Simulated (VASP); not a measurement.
## Hf2Ti2Ge3: relaxation of cell and atoms with PBE

Crystal: Hf2Ti2Ge3.

```xyz
7
Lattice="6.2363 0.0000 0.0000 -3.1181 5.4008 0.0000 0.0000 0.0000 4.5618" Properties=species:S:1:pos:R:3 pbc="T T T"
Hf    3.1181    1.8003    1.1539
Hf    3.1181    1.8003    3.4079
Ti    0.0000    3.6005    2.2809
Ti    0.0000    3.6005    0.0000
Ge   -2.0957    4.8105    2.2809
Ge    0.0000    1.1806    2.2809
Ge    2.0957    4.8105    2.2809
```

The cell was generated, and may not be a known phase.

```
Program                : VASP 6.6.1
Task                   : relaxation of cell and atoms
Functional             : PBE
Potentials or basis    : VASP PAW PBE potentials, release 64 (Hf_pv, Ti_sv, Ge_d)
Cutoff                 : 600 eV
k mesh                 : 3 × 3 × 4
Occupations            : gaussian, width 0.2 eV
Spin                   : no spin polarisation
Dipole correction      : no
Further INCAR settings : ALGO = Normal; EDIFF = 1e-06; IBRION = 2; EDIFFG = -0.08; NSW = 36; ISIF = 3
```

```json
{
  "Relaxed volume": "25.25 Å³/atom",
  "Relaxed cell": "a = 6.317 Å, b = 6.317 Å, c = 5.114 Å, α = 90.00°, β = 90.00°, γ = 120.00°",
  "Space group after relaxing (to 0.1 Å)": "P-6m2 (No. 187)",
  "Energy gained by relaxing": "585.7 meV/atom",
  "Ionic steps": "9",
  "Pressure after relaxing": "-0.1 GPa",
  "Largest force after relaxing": "0.048 eV/Å",
  "Band gap on the k mesh": "zero (bands 43 and 44 overlap by 0.58 eV)"
}
```

Forces in eV/Å, atoms in the order of the input:
```
Hf   0.000  0.000  0.008
Hf   0.000  0.000 -0.008
Ti   0.000  0.000  0.000
Ti   0.000  0.000  0.000
Ge   0.042 -0.024  0.000
Ge   0.000  0.048  0.000
Ge  -0.042 -0.024  0.000
```

The path:
```
step  energy change (eV)  largest force (eV/Å)  pressure (GPa)  volume (Å³)
   1              0.0000               11.5826           19.44       153.65
   2              1.9830                8.1630            0.10       220.33
   3             -3.6247                1.9384            0.58       176.72
   4             -3.6828                1.5264            1.17       174.82
   5             -3.7131                0.9253            2.05       172.31
   6             -4.0689                0.4335           -1.46       181.06
   7             -4.0812                0.3149           -1.06       179.50
   8             -4.0982                0.1309            0.19       175.99
   9             -4.0996                0.0480           -0.09       176.72
```

Final structure:
```
CELL_PARAMETERS angstrom
6.31682 0.00000 0.00000
-3.15841 5.47053 0.00000
0.00000 0.00000 5.11393
ATOMIC_POSITIONS crystal
Hf 0.66667 0.33333 0.25090
Hf 0.66667 0.33333 0.74910
Ti 0.33333 0.66667 0.50000
Ti 0.33333 0.66667 0.00000
Ge 0.12591 0.87409 0.50000
Ge 0.12591 0.25182 0.50000
Ge 0.74818 0.87409 0.50000
```

Levels at points of the mesh, in eV from the Fermi level:
| k point | band 41 | band 42 | band 43 | band 44 | band 45 | band 46 |
| --- | --- | --- | --- | --- | --- | --- |
| (0.00, 0.00, 0.00) | -1.08 | -1.08 | -0.56 | 0.06 | 0.06 | 1.02 |
| (0.00, 0.00, 0.50) | 0.21 | 0.35 | 0.35 | 0.48 | 0.67 | 0.71 |

It took 12 min on 1 thread of AMD EPYC 7R13 Processor (Zen 3) (shared host), peak memory 0.31 GiB.

Caveat: the k points lie up to 0.38 Å⁻¹ apart in the final cell, too coarse for converged energies and pressures of a metal; the volume moved by over 15 % at a fixed basis, so the end points are rough; spin-orbit coupling is left out, which moves the levels of the heavy elements; the relaxation stopped at a loose force limit of 0.08 eV/Å, so its end isn't a converged minimum.
